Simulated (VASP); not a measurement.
# Ho2O (P4_2/nmc) in VASP: a series of runs

Runs on Ho2O. Level: PBE. Tasks: relaxation of cell and atoms.

Everything below comes from runs of VASP 6.6.1. Logs are shortened: lines on timing, memory, paths and dates and some standing lists are left out, and cuts for length are marked.

**1. The cell of the first run**

It takes space group P4_2/nmc (No. 137, tetragonal). Conventional cell: a = 3.710 Å, b = 3.710 Å, c = 10.446 Å, α = 90.00°, β = 90.00°, γ = 90.00°. Within 2.9 Å of Ho (site symmetry 2mm) lie 2 O at 2.21 Å. O (site symmetry -4m2) has 4 Ho at 2.21 Å within 2.9 Å.

**2. Relaxation of cell and atoms, PBE**

INCAR reads:

```
SYSTEM = Ho2O
  PREC = Accurate
  ENCUT = 600
  EDIFF = 1E-7
  ISMEAR = 0
  SIGMA = 0.1
  LREAL = .False.
  LASPH = .True.
  NELM = 200
  ALGO = Normal
  ISIF = 3
  LWAVE = .False.
  LCHARG = .False.
  GGA = PE
  IBRION = 2
  NSW = 80
  EDIFFG = -0.001
  GGA_COMPAT = .False.
  NELMIN = 4
  LMAXMIX = 6
```

KPOINTS reads:

```
Automatic mesh
0
Gamma
  8 8 4
  0 0 0
```

POSCAR reads:

```
Ho2O
1.0
    3.7097642859      0.0000000000      0.0000000000
    0.0000000000      3.7097642859      0.0000000000
    0.0000000000      0.0000000000     10.4457094242
Ho O
4 2
Direct
    0.5000000000      0.0000000000      0.1142347172
    0.5000000000      0.0000000000      0.6142347172
    0.0000000000      0.5000000000      0.3857652828
    0.0000000000      0.5000000000      0.8857652828
    0.0000000000      0.0000000000      0.5000000000
    0.5000000000      0.5000000000      0.0000000000
```

Potentials or basis: VASP PAW PBE potentials, release 64 (Ho_3, O), 4f in core.

Started as:

```sh
$ cat potpaw_PBE.64/Ho_3/POTCAR potpaw_PBE.64/O/POTCAR > POTCAR
$ mpirun -np 1 vasp_std > vasp.out
```

OUTCAR:

```text
SYSTEM = Ho2O
   PREC = Accurate
   ENCUT = 600
   EDIFF = 1E-7
   ISMEAR = 0
   LREAL = .False.
   LASPH = .True.
   NELM = 200
   ISIF = 3
   GGA = PE
   IBRION = 2
   NSW = 80
   EDIFFG = -0.001
   NELMIN = 4

 ion  position               nearest neighbor table
   1  0.500  0.000  0.114-   6 2.21   6 2.21   4 3.55   4 3.55   4 3.55   4 3.55
   2  0.500  0.000  0.614-   5 2.21   5 2.21   3 3.55   3 3.55   3 3.55   3 3.55
   3  0.000  0.500  0.386-   5 2.21   5 2.21   2 3.55   2 3.55   2 3.55   2 3.55
   4  0.000  0.500  0.886-   6 2.21   6 2.21   1 3.55   1 3.55   1 3.55   1 3.55
   5  0.000  0.000  0.500-   2 2.21   3 2.21   3 2.21   2 2.21
   6  0.500  0.500  0.000-   1 2.21   4 2.21   1 2.21   4 2.21

  LATTYP: Found a simple tetragonal cell.
 ALAT       =     3.7097642859
 C/A-ratio  =     2.8157339980

  Lattice vectors:

 A1 = (   3.7097642859,   0.0000000000,   0.0000000000)
 A2 = (   0.0000000000,   3.7097642859,   0.0000000000)
 A3 = (   0.0000000000,   0.0000000000,  10.4457094242)

Analysis of symmetry for initial positions (statically):
=====================================================================
 Subroutine PRICEL returns:
 Original cell was already a primitive cell.

 Routine SETGRP: Setting up the symmetry group for a
 simple tetragonal supercell.

 Subroutine GETGRP returns: Found 16 space group operations
 (whereof  8 operations were pure point group operations)
 out of a pool of 16 trial point group operations.

The static configuration has the point symmetry D_2d.
 The point group associated with its full space group is D_4h.

Analysis of symmetry for dynamics (positions and initial velocities):
=====================================================================
 Subroutine PRICEL returns:
 Original cell was already a primitive cell.

 Routine SETGRP: Setting up the symmetry group for a
 simple tetragonal supercell.

 Subroutine GETGRP returns: Found 16 space group operations
 (whereof  8 operations were pure point group operations)
 out of a pool of 16 trial point group operations.

The dynamic configuration has the point symmetry D_2d.
 The point group associated with its full space group is D_4h.

 Subroutine INISYM returns: Found 16 space group operations
 (whereof  8 operations are pure point group operations),
 and found     1 'primitive' translations

----------------------------------------------------------------------------------------

                                     Primitive cell

  volume of cell :     143.7575

  direct lattice vectors                    reciprocal lattice vectors
     3.709764286  0.000000000  0.000000000     0.269558905  0.000000000  0.000000000
     0.000000000  3.709764286  0.000000000     0.000000000  0.269558905  0.000000000
     0.000000000  0.000000000 10.445709424     0.000000000  0.000000000  0.095733086

  length of vectors
     3.709764286  3.709764286 10.445709424     0.269558905  0.269558905  0.095733086

  position of ions in fractional coordinates (direct lattice)
     0.500000000  0.000000000  0.114234717
     0.500000000  0.000000000  0.614234717
     0.000000000  0.500000000  0.385765283
     0.000000000  0.500000000  0.885765283
     0.000000000  0.000000000  0.500000000
     0.500000000  0.500000000  0.000000000

  ion indices of the primitive-cell ions
   primitive index   ion index
                 1           1
                 2           2
                 3           3
                 4           4
                 5           5
                 6           6

----------------------------------------------------------------------------------------

 KPOINTS: Automatic mesh

Automatic generation of k-mesh.
 Grid dimensions read from file:
 generate k-points for:    8    8    4

 Generating k-lattice:

  Cartesian coordinates                     Fractional coordinates (reciprocal lattice)
     0.033694863  0.000000000  0.000000000     0.125000000  0.000000000  0.000000000
     0.000000000  0.033694863  0.000000000     0.000000000  0.125000000  0.000000000
     0.000000000  0.000000000  0.023933272     0.000000000  0.000000000  0.250000000

  Length of vectors
     0.033694863  0.033694863  0.023933272

  Shift w.r.t. Gamma in fractional coordinates (k-lattice)
     0.000000000  0.000000000  0.000000000

 Subroutine IBZKPT returns following result:
 ===========================================

 Found     45 irreducible k-points:

 Following reciprocal coordinates:
            Coordinates               Weight
  0.000000  0.000000  0.000000      1.000000
  0.125000  0.000000  0.000000      4.000000
  0.250000  0.000000  0.000000      4.000000
  0.375000  0.000000  0.000000      4.000000
  0.500000  0.000000  0.000000      2.000000
  0.125000  0.125000  0.000000      4.000000
[... 16 lines left out ...]
  0.375000  0.125000  0.250000     16.000000
  0.500000  0.125000  0.250000      8.000000
 [... further k-points ...]
   k-points           NKPTS =     45   k-points in BZ     NKDIM =     45   number of bands    NBANDS=     28
   number of dos      NEDOS =    301   number of ions     NIONS =      6
   total plane-waves  NPLWV =  75600
   dimension x,y,z NGX =    30 NGY =   30 NGZ =   84
   dimension x,y,z NGXF=    60 NGYF=   60 NGZF=  168
   ions per type =               4   2
   NGX,Y,Z   is equivalent  to a cutoff of  13.44, 13.44, 13.37 a.u.
   NGXF,Y,Z  is equivalent  to a cutoff of  26.89, 26.89, 26.74 a.u.
 SYSTEM =  Ho2O
   PREC   = accura    normal or accurate (medium, high low for compatibility)
   ISTART =      0    job   : 0-new  1-cont  2-samecut
   ICHARG =      2    charge: 1-file 2-atom 10-const
   ISPIN  =      1    spin polarized calculation?
   LNONCOLLINEAR =      F non collinear calculations
   LSORBIT =      F    spin-orbit coupling
   LASPH  =      T    aspherical Exc in radial PAW
   ENCUT  =  600.0 eV  44.10 Ry    6.64 a.u.   7.41  7.41 20.86*2*pi/ulx,y,z
   NELM   =    200;   NELMIN=  4; NELMDL= -5     # of ELM steps
   EDIFF  = 0.1E-06   stopping-criterion for ELM
   LREAL  =      F    real-space projection
   EDIFFG = -.1E-02   stopping-criterion for IOM
   NSW    =     80    number of steps for IOM
   IBRION =      2    ionic relax: 0-MD 1-quasi-New 2-CG
   NFREE  =      1    steps in history (QN), initial steepest desc. (CG)
   ISIF   =      3    stress and relaxation
   ISYM   =      2    0-nonsym 1-usesym 2-fastsym
   POTIM  = 0.5000    time-step for ionic-motion
   TEBEG  =    0.0;   TEEND  =   0.0 temperature during run
   PSTRESS=    0.0 pullay stress
   NELECT =      48.0000    total number of electrons
   NUPDOWN=      -1.0000    fix difference up-down
   EMIN   =  10.00;   EMAX   =-10.00  energy-range for DOS
   EFERMI =   0.00;   METHOD = LEGACY
   ISMEAR =     0;   SIGMA  =   0.10  broadening in eV -4-tet -1-fermi 0-gaus
   EFERMI_NEDOS =   21; number of points for ismear=-14 and -15
   IALGO  =     38    algorithm
   IMIX   =      4    mixing-type and parameters
     AMIX     =   0.40;   BMIX     =  1.00
     AMIX_MAG =   1.60;   BMIX_MAG =  1.00
  volume/ion in A,a.u.               =      23.96       161.69
  Fermi-wavevector in a.u.,A,eV,Ry     =   1.135739  2.146235 17.550184  1.289902
  Thomas-Fermi vector in A             =   2.272443
   LORBIT       =      0    0 simple, 1 ext, 2 COOP (PROOUT), +10 PAW based schemes
   GGA     = PE    functional components
   LHFCALC =     F    Hartree Fock is set to
   AEXX    =    0.0000 exact exchange contribution
   IVDW    =     0    specifies the selected vdW correction
   LEPSILON=     F    determine dielectric tensor
   LRPA    =     F    only Hartree local field effects (RPA)
 conjugate gradient relaxation of ions
 non-spin polarized calculation
 Gauss-broadening in eV      SIGMA  =   0.10
  energy-cutoff  :      600.00
  volume of cell :      143.76
 maximum number of plane-waves:      4850
 NGX is ok and might be reduce to    30
   NGX = 15   NGY = 15   NGZ = 41

--------------------------------------- Ionic step        1  -------------------------------------------

 number of electron      47.9999995 magnetization

 Free energy of the ion-electron system (eV)
  ---------------------------------------------------
  ext. energy  EPLUGINS =         0.00000000
  ---------------------------------------------------
  free energy    TOTEN  =       -39.50527678 eV

  energy without entropy =      -39.49171807  energy(sigma->0) =      -39.49849742

------------------------ aborting loop because EDIFF is reached ----------------------------------------

  FORCE on cell =-STRESS in cart. coord.  units (eV):
  Direction    XX          YY          ZZ          XY          YZ          ZX
  --------------------------------------------------------------------------------------
  -------------------------------------------------------------------------------------
  Total        0.8328287      0.8328287      0.7084248      0.0000000     -0.0000000      0.0000000
  in kB        9.2818745      9.2818745      7.8953930      0.0000000     -0.0000000      0.0000000
  external PRESSURE =       8.8197140 kB  Pullay stress =       0.0000000 kB
[... 101 lines left out ...]
  FREE ENERGIE OF THE ION-ELECTRON SYSTEM (eV)
  ---------------------------------------------------
  free  energy   TOTEN  =       -39.5101695374 eV

  energy  without entropy=      -39.4966011964  energy(sigma->0) =      -39.50338537

[... ionic steps 4 to 11 ...]

--------------------------------------- Ionic step       12  -------------------------------------------

 number of electron      47.9999998 magnetization

------------------------ aborting loop because EDIFF is reached ----------------------------------------
[... 75 lines left out ...]
--------------------------------------- Ionic step       14  -------------------------------------------

 number of electron      47.9999998 magnetization

 Free energy of the ion-electron system (eV)
  ---------------------------------------------------
  ext. energy  EPLUGINS =         0.00000000
  ---------------------------------------------------
  free energy    TOTEN  =       -39.51024761 eV

  energy without entropy =      -39.49668992  energy(sigma->0) =      -39.50346877

 E-fermi :   3.1955     XC(G=0):  -9.7157

 val. band max:        3.1834535457   @ k =   0.3750   0.2500   0.0000
 cond. band min:       3.1979359730   @ k =   0.5000   0.5000   0.0000
 fundamental gap:      0.0144824273
 Fermi energy:         3.1954776872

 k-point     1 :       0.0000    0.0000    0.0000
  band No.  band energies     occupation
      1     -21.5919      2.00000
      2     -21.4934      2.00000
      3     -21.0903      2.00000
      4     -21.0903      2.00000
      5     -21.0505      2.00000
      6     -21.0505      2.00000
[... 733 lines left out ...]
     27       4.7088      0.00000
     28       4.7088      0.00000

 [... further k-points ...]

------------------------ aborting loop because EDIFF is reached ----------------------------------------

  FORCE on cell =-STRESS in cart. coord.  units (eV):
  Direction    XX          YY          ZZ          XY          YZ          ZX
  --------------------------------------------------------------------------------------
  -------------------------------------------------------------------------------------
  Total        0.0050979      0.0050979     -0.0041753      0.0000000     -0.0000000      0.0000000
  in kB        0.0563076      0.0563076     -0.0461174      0.0000000     -0.0000000      0.0000000
  external PRESSURE =       0.0221659 kB  Pullay stress =       0.0000000 kB
[... 21 lines left out ...]
  FREE ENERGIE OF THE ION-ELECTRON SYSTEM (eV)
  ---------------------------------------------------
  free  energy   TOTEN  =       -39.5102476119 eV

  energy  without entropy=      -39.4966899201  energy(sigma->0) =      -39.50346877

 reached required accuracy - stopping structural energy minimisation
```

It took 13 min on 1 thread of Intel Xeon 6975P-C (Granite Rapids), shared host; peak memory 0.39 GiB.

What came out:

| Property | Result |
| --- | --- |
| Free energy | -39.5102 eV |
| Relaxed volume | 24.18 Å³/atom |
| Relaxed cell | a = 3.722 Å, b = 3.722 Å, c = 10.470 Å, α = 90.00°, β = 90.00°, γ = 90.00° |
| Space group after relaxing (to 0.1 Å) | P4_2/nmc (No. 137) |
| Energy gained by relaxing | 0.8 meV/atom |
| Ionic steps | 14 |
| Pressure after relaxing | 0.0 GPa |
| Band gap on the k mesh | zero (bands 24 and 25 overlap by 0.19 eV) |

Step by step:
| step | energy change (eV) | largest force (eV/Å) | pressure (GPa) | volume (Å³) |
| --- | --- | --- | --- | --- |
| 1 | 0.0000 | 0.1301 | 0.88 | 143.76 |
| 2 | -0.0012 | 0.0803 | -0.80 | 146.52 |
| 3 | -0.0049 | 0.0150 | -0.04 | 145.23 |
| 4 | -0.0049 | 0.0174 | -0.02 | 145.20 |
| 5 | -0.0049 | 0.0117 | 0.03 | 145.14 |
| 6 | -0.0049 | 0.0102 | 0.01 | 145.12 |
| 7 | -0.0050 | 0.0065 | -0.02 | 145.09 |
| 8 | -0.0050 | 0.0002 | 0.02 | 145.01 |
| 9 | -0.0050 | 0.0011 | 0.02 | 145.03 |
| 10 | -0.0050 | 0.0041 | 0.00 | 145.06 |
| 11 | -0.0050 | 0.0029 | 0.01 | 145.04 |
| 12 | -0.0050 | 0.0018 | 0.00 | 145.04 |
| 13 | -0.0050 | 0.0016 | 0.01 | 145.03 |
| 14 | -0.0050 | 0.0008 | 0.00 | 145.05 |

Final structure:
```
Ho O
1.0
     3.72207    0.00000    0.00000
     0.00000    3.72207    0.00000
     0.00000    0.00000   10.47042
Ho O
4 2
Direct
  0.50000 0.00000 0.11476
  0.50000 0.00000 0.61476
  0.00000 0.50000 0.38524
  0.00000 0.50000 0.88524
  0.00000 0.00000 0.50000
  0.50000 0.50000 0.00000
```

Caveat: spin-orbit coupling is left out, which moves the levels of the heavy elements; the 4f electrons are frozen in the core, so they carry no moment and show no levels; the run has no spin polarisation. Spin polarisation is off, so any magnetic state and its effect on volume and gap are missing.

(Continued in part 2 of 2.)
